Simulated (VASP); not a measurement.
Set up this calculation in VASP 6.6.1, as the native input.

* Task: single point
* Functional: PBE
* Potentials or basis: VASP PAW PBE potentials, release 64 (In_d, Ga_d, Te)
* Cutoff: 520 eV
* k mesh: 3 × 3 × 3
* Occupations: gaussian, width 0.1 eV
* Spin: no spin polarisation
* Dipole correction: no
* Further INCAR settings: ALGO = Normal; EDIFF = 1e-06; NBANDS = 30

The structure of InGaTe3 lies in POSCAR:

```
InGaTe3
1.0
    3.3098073600      1.9109181700      4.5355839600
   -3.3098073600      1.9109181700      4.5355839600
    0.0000000000     -3.8218363500      4.5355839600
In Ga Te
1 1 3
Direct
    0.5000000000      0.5000000000      0.5000000000
    0.0000000000      0.0000000000      0.0000000000
    0.5000000000      0.5000000000      0.0000000000
    0.0000000000      0.5000000000      0.5000000000
    0.5000000000      0.0000000000      0.5000000000
```

The cell was generated, and may not be a known phase.

These files were run (other wordings do the same):

INCAR

```
PREC = Accurate
ENCUT = 520
EDIFF = 1E-6
ISMEAR = 0
SIGMA = 0.1
LREAL = False
LASPH = True
NELM = 60
ALGO = Normal
ISIF = 2
LWAVE = False
LCHARG = True
GGA = PE
LELF = True
LVHAR = True
NBANDS = 30
```

KPOINTS

```
regular mesh
0
Gamma
  3 3 3
```

Potentials or basis: VASP PAW PBE potentials, release 64 (In_d, Ga_d, Te).

Launch:

```sh
$ cat potpaw_PBE.64/In_d/POTCAR potpaw_PBE.64/Ga_d/POTCAR potpaw_PBE.64/Te/POTCAR > POTCAR
$ mpirun -np 1 vasp_std > vasp.out
```

Results of the run:

```json
{
 "Pressure": "3.4 GPa",
 "Band gap on the k mesh": "zero (bands 22 and 23 overlap by 1.26 eV)"
}
```

Caveat: the k points lie up to 0.40 Å⁻¹ apart, too coarse for converged energies and pressures of a metal; spin-orbit coupling is left out, which moves the levels of the heavy elements.

It took 23 s on 1 thread of Intel(R) Xeon(R) 6975P-C (Granite Rapids) (shared host), peak memory 0.32 GiB.
